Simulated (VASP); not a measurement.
Wanted: the native input for a VASP 6.6.1 run.

- Task: single point
- Functional: LDA
- Potentials or basis: VASP PAW LDA potentials, release 64 (Si, Li_sv)
- Cutoff: 520 eV
- k mesh: 2 × 2 × 2
- Occupations: gaussian, width 0.05 eV
- Spin: collinear spin, zero start
- Starting moments: [0.0, 0.0, 0.0, 0.0, 0.0, 0.0, 0.0, 0.0, 0.0, 0.0, 0.0, 0.0, 0.0, 0.0, 0.0, 0.0, 0.0] μB
- Dipole correction: no
- Further INCAR settings: LREAL = Auto; ALGO = Normal; EDIFF = 1e-06; NBANDS = 52

The structure of LiSi16 (a cell with a defect) lies in POSCAR:

```
LiSi16
1.0
    0.0000000000      5.4300000000      5.4300000000
    5.4300000000      0.0000000000      5.4300000000
    5.4300000000      5.4300000000      0.0000000000
Si Li
16 1
Direct
    0.0126052486      0.0039711786     -0.0176231123
    0.1301066298      0.1328418048      0.1201519337
    0.0132252302      0.0036751381      0.5040635359
    0.1553382136      0.1159010129      0.6162894107
   -0.0123669429      0.5047527624      0.0051411602
    0.1294579190      0.6198634438      0.1202518416
    0.0126053407      0.4819885820      0.5043594843
    0.1301067219      0.6197636280      0.6332301105
    0.5038139042      0.0003750460     -0.0014962247
    0.6363227440      0.1237724678      0.1171415285
    0.5255650092     -0.0083401473      0.4920489871
    0.6370136280      0.1235005525      0.6238895028
    0.5032640884      0.4982944751     -0.0013165746
    0.6154283610      0.6282528545      0.1286419890
    0.5038138122      0.4981149171      0.5007640884
    0.6363227440      0.6167523941      0.6241616022
   -0.0310684162      0.8445577348      0.3449459484
```

One way to write it, as run:

INCAR

```
PREC = Accurate ; ENCUT = 520
EDIFF = 1E-6 ; ISMEAR = 0
SIGMA = 0.05 ; LREAL = Auto
LASPH = True ; NELM = 150
ALGO = Normal ; ISIF = 2
LWAVE = False ; LCHARG = False
ISPIN = 2 ; MAGMOM = 0 0 0 0 0 0 0 0 0 0 0 0 0 0 0 0 0
LORBIT = 11 ; NBANDS = 52
```

KPOINTS

```
regular mesh
0
Gamma
  2 2 2
```

Potentials or basis: VASP PAW LDA potentials, release 64 (Si, Li_sv).

The run is started by

```console
$ cat potpaw_LDA.64/Si/POTCAR potpaw_LDA.64/Li_sv/POTCAR > POTCAR
$ mpirun -np 1 vasp_std > vasp.out
```

It gave:

| Property | Result |
| --- | --- |
| Largest force | 0.608 eV/Å |
| Net moment | 0.00 μB per cell |
| Valence electrons inside the program's atomic spheres | Si 1.72, 1.70, 1.71 (each value once); Li 2.16 |

Caveat: the k points lie up to 0.50 Å⁻¹ apart; no moment was typed at the start, so none could form.

Run time: 5.7 min on 1 thread of Oxide Virtual Turin-like Processor (shared host), peak memory 0.42 GiB.
